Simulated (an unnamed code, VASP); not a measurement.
# Two plane-wave programs on LuC

```
CELL_PARAMETERS angstrom
3.50927 0.00000 0.00000
-1.75464 3.03912 0.00000
0.00000 0.00000 2.86002
ATOMIC_POSITIONS crystal
Lu 0.03290 0.06581 0.00000
C 0.66667 0.33333 0.50000
```

Alike in both runs: task single point; functional r2SCAN; k mesh 12 × 12 × 12; occupations gaussian, width 0.05 eV; no spin polarisation.

|  | VASP | unnamed code |
| --- | --- | --- |
| version | VASP 6.6.1 | unnamed code |
| potentials or method | VASP PAW PBE potentials, release 64 (Lu, C), cutoff 520 eV | scalar-relativistic, plane waves, PAW |
| valence electrons in the cell | 29 | 29 |

VASP gave:

| Quantity | Value |
| --- | --- |
| gap on the k mesh at the Fermi level (eV) | none |
| pressure (GPa) | 2.7 |
| traceless stress, the component that is largest in VASP (GPa) | -4.36 |
| rms of the force components (eV/Å) | 0.339 |

Question: Estimate the unnamed code's values.

Answer: gap on the k mesh at the Fermi level (eV): none; pressure (GPa): 1.6; traceless stress, the component that is largest in VASP (GPa): -3.94; rms of the force components (eV/Å): 0.308.

VASP's potentials were made for PBE, not for r2SCAN. Atom by atom the forces differ by 0.031 eV/Å (rms over components). A gap of «none» marks a metal or a gap that the smearing closes. The functional is the same, so the differences come from potentials, cutoffs and numerics.

Neither program's run includes spin-orbit coupling.

Run times:

|  | VASP | unnamed code |
| --- | --- | --- |
| wall time | not given | 54 s |
| run on | 1 core | 2 threads |
| processor | Intel Xeon 6975P-C (Granite Rapids) | Arm Neoverse N1 |
| launch command | `mpirun -np 1 vasp_std > vasp.out` | `dft run input.yaml --threads 2 --pin off --max-ram 2662MiB --backend cpu --events-out ev --progress --plain --runs-dir out` |

Each run was timed once on a shared host, so it is rough. A time includes anything else that the run computed. The unnamed code was a development build.
